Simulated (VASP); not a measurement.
KBr: single point with PBE

The system is KBr.

```
K Br
1.0
     0.00000    3.65066    3.65066
     3.65066    0.00000    3.65066
     3.25556    3.25556    0.39510
K Br
1 1
Direct
  0.00000 0.00000 0.00000
  0.50000 0.50000 0.50000
```

This cell differs from its parent crystal: strained.

* Program: VASP 6.6.1
* Task: single point
* Functional: PBE
* Potentials or basis: VASP PAW PBE potentials, release 64 (K_sv, Br)
* Cutoff: 500 eV
* k mesh: 6 × 6 × 6
* Occupations: gaussian, width 0.02 eV
* Spin: no spin polarisation
* Dipole correction: no
* Further INCAR settings: ALGO = Normal; EDIFF = 1e-06; NBANDS = 15

```json
{
  "Pressure": "-1.0 GPa",
  "Band gap on the k mesh": "3.83 eV"
}
```

Stress tensor (GPa, compression positive):
```
-0.99  0.45 -0.45
 0.45 -0.99 -0.45
-0.45 -0.45 -0.99
```

Levels at points of the mesh, in eV from the valence-band top:
| k point | band 5 | band 6 | band 7 | band 8 | band 9 | band 10 | band 11 | band 12 |
| --- | --- | --- | --- | --- | --- | --- | --- | --- |
| (0.00, 0.00, 0.00) | -11.84 | -0.26 | -0.26 | 0.00 | 3.83 | 6.90 | 6.90 | 8.18 |
| (0.50, 0.00, 0.00) | -11.61 | -1.19 | -0.45 | -0.22 | 6.08 | 7.18 | 8.51 | 9.15 |
| (0.50, 0.50, 0.00) | -11.85 | -0.90 | -0.59 | -0.26 | 5.68 | 6.52 | 8.55 | 8.74 |
| (0.00, 0.00, 0.50) | -11.69 | -1.08 | -0.64 | -0.64 | 6.12 | 7.92 | 8.83 | 8.83 |

It took 63 s on 1 thread of Intel Xeon 8259CL, on a shared host, peak memory 0.24 GiB.

Caveat: the cell differs from its parent crystal (strained).
